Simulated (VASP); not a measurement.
A run of VASP 6.6.1:

Contents of POSCAR:

```
SnWO5
1.0
    3.3038613389      0.0000000000      0.0000000000
    0.0000000000      3.3038613389      0.0000000000
    0.0000000000      0.0000000000      6.3080534586
Sn W O
1 1 5
Direct
    0.5000000000      0.5000000000      0.0000000000
    0.0000000000      0.0000000000      0.5000000000
    0.0000000000      0.5000000000      0.3171227297
    0.0000000000      0.5000000000      0.6828772703
    0.5000000000      0.0000000000      0.3171227297
    0.5000000000      0.0000000000      0.6828772703
    0.0000000000      0.0000000000      0.0000000000
```

File INCAR.step1:

```
  PREC = Accurate
  ENCUT = 660
  ISMEAR = -1
  SIGMA = 0.03
  LREAL = False
  LASPH = True
  NELM = 120
  NBANDS = 38
  GGA = PE
  ALGO = Normal
  EDIFF = 1E-5
  LWAVE = True
  LCHARG = False
  GGA_COMPAT = False
```

INCAR.step2

```
  PREC = Accurate
  ENCUT = 660
  EDIFF = 1E-6
  ISMEAR = -1
  SIGMA = 0.03
  LREAL = False
  LASPH = True
  NELM = 120
  ALGO = Normal
  ISIF = 2
  LWAVE = False
  LCHARG = False
  METAGGA = R2SCAN
  LMIXTAU = True
  LUSE_VDW = True
  IVDW_NL = 2
  BPARAM = 11.95
  CPARAM = 0.0093
  NBANDS = 38
  ISTART = 1
  GGA_COMPAT = False
```

KPOINTS

```
Automatic mesh
0
Gamma
  8 8 6
```

Potentials or basis: VASP PAW PBE potentials, release 64 (Sn_d, W_sv, O).

Run with:

```sh
$ cat potpaw_PBE.64/Sn_d/POTCAR potpaw_PBE.64/W_sv/POTCAR potpaw_PBE.64/O/POTCAR > POTCAR
$ cp INCAR.step1 INCAR
$ mpirun -np 1 vasp_std > vasp.out
$ cp INCAR.step2 INCAR
$ mpirun -np 1 vasp_std > vasp.out
```

Hardware: 1 thread of Oxide Virtual Turin-like Processor, on a shared host.

**Question.** Estimate the wall time of this run.

**Answer.** Run time: 14 min on 1 thread of Oxide Virtual Turin-like Processor, with other jobs on the host, peak memory 0.48 GiB. Counts: k points 60.
